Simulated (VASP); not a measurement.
A run of VASP 6.6.1 is set up as follows.

INCAR

```
PREC     = Accurate       # precision mode
ENCUT    = 520            # plane-wave cutoff, eV
EDIFF    = 1E-6           # SCF threshold, eV
ISMEAR   = 0              # smearing method
SIGMA    = 0.01           # smearing width, eV
LREAL    = Auto         
LASPH    = T              # aspherical terms in the spheres
NELM     = 80             # most SCF steps
ALGO     = Normal         # electronic algorithm
ISIF     = 2              # what is computed and relaxed
LWAVE    = F              # write WAVECAR
LCHARG   = T              # write CHGCAR
GGA      = PS             # functional
LVHAR    = T            
NBANDS   = 86             # bands
KPAR     = 2
```

File KPOINTS:

```
Automatic mesh
0
Gamma
  6 6 6
```

The input POSCAR:

```
InGa3As4
1.0
   -5.7609723541      5.7609723541      0.0000000000
   -5.7662154798     -0.0052431257      5.7794283509
    0.0052431257      5.7662154798      5.7794283509
In Ga As
2 6 8
Direct
   -0.0006218841      0.0006218841      0.0006218841
    0.4993781159      0.0006218841      0.0006218841
    0.0000664285      0.4996333708      0.0002337723
    0.0000664285      0.0002337723      0.4996333708
    0.5000664285      0.4996333708      0.0002337723
    0.5000664285      0.0002337723      0.4996333708
   -0.0002340291      0.5002340291      0.5002340291
    0.4997659709      0.5002340291      0.5002340291
    0.8702204114      0.8702591292      0.3893000480
    0.3702204114      0.8702591292      0.3893000480
    0.8749217923      0.3750782077      0.3750782077
    0.8853604412      0.8646395588      0.8646395588
    0.3749217923      0.3750782077      0.3750782077
    0.3853604412      0.8646395588      0.8646395588
    0.8702204114      0.3893000480      0.8702591292
    0.3702204114      0.3893000480      0.8702591292
```

Potentials or basis: VASP PAW PBE potentials, release 64 (In_d, Ga_d, As).

The run is started by

```bash
$ cat potpaw_PBE.64/In_d/POTCAR potpaw_PBE.64/Ga_d/POTCAR potpaw_PBE.64/As/POTCAR > POTCAR
$ mpirun -np 2 vasp_std > vasp.out
```

(1) What does it give for the pressure?

(2) What does it give for the band gap on the k mesh?

(3) Estimate the largest force.

## Answers

(1) 0.1 GPa.

(2) 0.05 eV.

(3) 0.005 eV/Å.

Caveat: semilocal functionals underestimate gaps, and a narrow one can read as zero; the PAW data sets were made with another functional, which shifts forces and pressure a little; spin-orbit coupling is left out, which moves the levels of the heavy elements.

The PBEsol single point behind this (16 atoms in its input) needed 18 min on 2 MPI ranks of Intel Xeon 6975P-C (Granite Rapids). The host was shared with other jobs.
